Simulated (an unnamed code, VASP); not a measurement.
# One calculation of Y, two programs

File INCAR:

```
SYSTEM = Y
PREC = Accurate ; ENCUT = 520
EDIFF = 1E-8 ; ISMEAR = -1
SIGMA = 0.08 ; LREAL = .FALSE.
LASPH = .TRUE. ; NELM = 60
ALGO = Normal ; ISIF = 2
LWAVE = .FALSE. ; LCHARG = .FALSE.
GGA = PE ; LEFG = .TRUE.
NBANDS = 18
```

File KPOINTS:

```
Automatic mesh
0
G
  14 14 8
  0 0 0
```

The input POSCAR:

```
Y
1.0
    3.6904534982      0.0000000000      0.0000000000
   -1.8452267491      3.1960264809      0.0000000000
    0.0000000000      0.0000000000      5.5808569973
Y
2
Direct
    0.3333333333      0.6666666667      0.2500000000
    0.6666666667      0.3333333333      0.7500000000
```

Input for the unnamed code:

```yaml
crystal:
  lattice:
    - [3.6904534982, 0.0, 0.0]
    - [-1.8452267491, 3.1960264809, 0.0]
    - [0.0, 0.0, 5.5808569973]
  atoms:
    - { symbol: "Y", position: [0.3333333333, 0.6666666667, 0.25] }
    - { symbol: "Y", position: [0.6666666667, 0.3333333333, 0.75] }
kpoints:
  mp_grid: { grid: [14, 14, 8] }
scf:
  occupations: { method: fermi_dirac, width: 0.08 }
hamiltonian:
  xc: pbe
  pseudopotentials: { kind: paw }
output:
  forces: true
  stress: true
  eigenvalues: true
  efg: { contact_densities: true }
```

Change from the starting cell: z stretched by -2 % at fixed volume, PAW files.

Alike in both runs: task electric field gradients; functional PBE; k mesh 14 × 14 × 8; occupations fermi-dirac, width 0.08 eV; no spin polarisation.

|  | VASP | unnamed code |
| --- | --- | --- |
| version | VASP 6.6.1 | unnamed code |
| potentials or method | VASP PAW PBE potentials, release 64 (Y_sv) | PAW with the unnamed code's default frozen-core files, scalar-relativistic |
| plane-wave cutoff (eV) | 520 | 420 |
| valence electrons in the cell | 22 | 22 |

```csv
,VASP,unnamed code,unnamed code less VASP
pressure (GPa),-0.1,0.0,+0.11
"traceless stress, the component that is largest in VASP (GPa)",1.16,1.16,-0.002
size of Vzz on the site where it differs most (V/Å²),39.1,41.2,+2.07
```
